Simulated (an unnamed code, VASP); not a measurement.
**MgO: VASP beside the unnamed code**

```
CELL_PARAMETERS angstrom
2.94202 0.00000 0.00000
0.00000 2.94202 0.00000
0.00000 0.00000 26.97780
ATOMIC_POSITIONS crystal
Mg 0.00000 0.00000 0.22333
Mg 0.50000 0.50000 0.29961
Mg 0.00000 0.00000 0.37689
Mg 0.50000 0.50000 0.45406
O 0.50000 0.50000 0.22182
O 0.00000 0.00000 0.29987
O 0.50000 0.50000 0.37683
O 0.00000 0.00000 0.45403
```

Alike in both runs: task single point; functional LDA; k mesh 12 × 12 × 1; occupations gaussian, width 0.05 eV; no spin polarisation.

|  | VASP | unnamed code |
| --- | --- | --- |
| version | VASP 6.6.1 | unnamed code |
| potentials or method | VASP PAW LDA potentials, release 64 (Mg, O) | scalar-relativistic, plane waves, PAW |
| plane-wave cutoff (eV) | 520 | 420 |
| valence electrons in the cell | 32 | 64 |

VASP gave:

```
gap on the k mesh at the Fermi level (eV) : 3.50
least direct gap on the mesh (eV)         : 3.50
rms of the force components (eV/Å)        : 0.125
```

**Question.** Which values does the unnamed code return?

**Answer.** gap on the k mesh at the Fermi level (eV): 3.51; least direct gap on the mesh (eV): 3.51; rms of the force components (eV/Å): 0.117.

The unnamed code warns that its potentials were made for another functional, while VASP's fit it. LDA's correlation is that of Perdew and Zunger in VASP and of Perdew and Wang (1992) in the unnamed code. VASP's potentials hold 32 valence electrons a cell and the unnamed code's 64, so a difference there can come from the potentials and not from the codes. The unnamed code's warnings: xc potential rough in thin density.

Run times:

- unnamed code: 8.1 s of wall time on 4 threads of an Intel Xeon Platinum 8259CL (Skylake/Cascade Lake), started by `dft run input.yaml --threads 4 --pin off --max-ram 11264MiB --backend cpu --events-out ev --progress --plain --runs-dir out`.

Each time is that of a single run on a shared host, so it is rough. A run may also have computed things that aren't shown. The unnamed code was a development build. These times show the scale of the cost.
